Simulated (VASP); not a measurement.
Here is a VASP 6.6.1 calculation.

Contents of INCAR:

```
PREC = Accurate ; ENCUT = 520
EDIFF = 1E-8 ; ISMEAR = -1
SIGMA = 0.01 ; LREAL = Auto
LASPH = True ; NELM = 150
ALGO = Normal ; ISIF = 2
LWAVE = False ; LCHARG = False
ISPIN = 2 ; MAGMOM = 0 0 0 0 0 0 0 0 0 0 0 0 0 0 0 0 1 0 0 0 0 0 0 0
LORBIT = 11 ; GGA = PE
LEFG = True ; NBANDS = 102
```

The input KPOINTS:

```
regular mesh
0
Gamma
  3 3 3
```

The input POSCAR:

```
Na16AsS7
1.0
    0.0000000000      6.4983089786      6.4983089786
    6.4983089786      0.0000000000      6.4983089786
    6.4983089786      6.4983089786      0.0000000000
Na As S
16 1 7
Direct
    0.1250000000      0.1250000000      0.1250000000
    0.1250000000      0.1250000000      0.6250000000
    0.1250000000      0.6250000000      0.1250000000
    0.1250000000      0.6250000000      0.6250000000
    0.6250000000      0.1250000000      0.1250000000
    0.6250000000      0.1250000000      0.6250000000
    0.6250000000      0.6250000000      0.1250000000
    0.6250000000      0.6250000000      0.6250000000
    0.3750000000      0.3750000000      0.3750000000
    0.3750000000      0.3750000000      0.8750000000
    0.3750000000      0.8750000000      0.3750000000
    0.3750000000      0.8750000000      0.8750000000
    0.8750000000      0.3750000000      0.3750000000
    0.8750000000      0.3750000000      0.8750000000
    0.8750000000      0.8750000000      0.3750000000
    0.8750000000      0.8750000000      0.8750000000
    0.0000000000      0.0000000000      0.0000000000
    0.0000000000      0.0000000000      0.5000000000
    0.0000000000      0.5000000000      0.0000000000
    0.0000000000      0.5000000000      0.5000000000
    0.5000000000      0.0000000000      0.0000000000
    0.5000000000      0.0000000000      0.5000000000
    0.5000000000      0.5000000000      0.0000000000
    0.5000000000      0.5000000000      0.5000000000
```

Potentials or basis: VASP PAW PBE potentials, release 64 (Na_pv, As, S).

Run with:

```bash
$ cat potpaw_PBE.64/Na_pv/POTCAR potpaw_PBE.64/As/POTCAR potpaw_PBE.64/S/POTCAR > POTCAR
$ mpirun -np 1 vasp_std > vasp.out
```

(1) Estimate the largest force.

(2) Estimate the pressure.

(3) Predict the net moment.

(4) Estimate the site moments.

Answers

(1) 0.337 eV/Å.

(2) 1.9 GPa.

(3) 1.00 μB per cell.

(4) Na +0.00, -0.00 (each value once); As +0.31; S +0.02, -0.00 (each value once) μB.

Caveat: without QUAD_EFG the Cq values of the log hold for a quadrupole moment of 1 mb, not for the nuclei.

Run time: the VASP run behind this (24 atoms in its input) took 27 min (wall time) on one MPI rank of Intel Xeon Platinum 8488C (Sapphire Rapids). The host was shared with other jobs, which can slow a run.
